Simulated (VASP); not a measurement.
Write the native input for VASP 6.6.1 that does the following.

```
Task                   : single point
Functional             : PBEsol
Dispersion             : D3(BJ)
Potentials or basis    : VASP PAW PBE potentials, release 64 (Ag, Br)
Cutoff                 : 500 eV
k mesh                 : 6 × 6 × 6
Occupations            : gaussian, width 0.01 eV
Spin                   : no spin polarisation
Dipole correction      : no
Further INCAR settings : ALGO = Normal; EDIFF = 1e-06; NBANDS = 16
```

The structure of AgBr lies in POSCAR:

```
AgBr
1.0
    0.0000000000      2.8927333262      2.8927333262
    2.8927333262      0.0000000000      2.8927333262
    2.8927333262      2.8927333262      0.0000000000
Ag Br
1 1
Direct
    0.0000000000      0.0000000000      0.0000000000
    0.5000000000      0.5000000000      0.5000000000
```

The input as run:

INCAR

```
PREC = Accurate
ENCUT = 500
EDIFF = 1E-6
ISMEAR = 0
SIGMA = 0.01
LREAL = False
LASPH = True
NELM = 120
ALGO = Normal
ISIF = 2
LWAVE = False
LCHARG = True
GGA = PS
IVDW = 12
LELF = True
LVHAR = True
NBANDS = 16
GGA_COMPAT = False
```

KPOINTS

```
regular mesh
0
Gamma
  6 6 6
```

Potentials or basis: VASP PAW PBE potentials, release 64 (Ag, Br).

Command:

```console
$ cat potpaw_PBE.64/Ag/POTCAR potpaw_PBE.64/Br/POTCAR > POTCAR
$ mpirun -np 1 vasp_std > vasp.out
```

Results of the run:

```
Pressure                   : -4.7 GPa
Band gap on the k mesh     : 0.51 eV (least direct gap 2.37 eV)
Dispersion energy per atom : -0.311 eV
```

Caveat: the cell stands under tension; semilocal functionals underestimate gaps, and a narrow one can read as zero; the PAW data sets were made with another functional, which shifts forces and pressure a little.

It took 11 s on 1 thread of Intel(R) Xeon(R) Platinum 8375C CPU @ 2.90GHz (Ice Lake), on a shared host, peak memory 0.17 GiB.
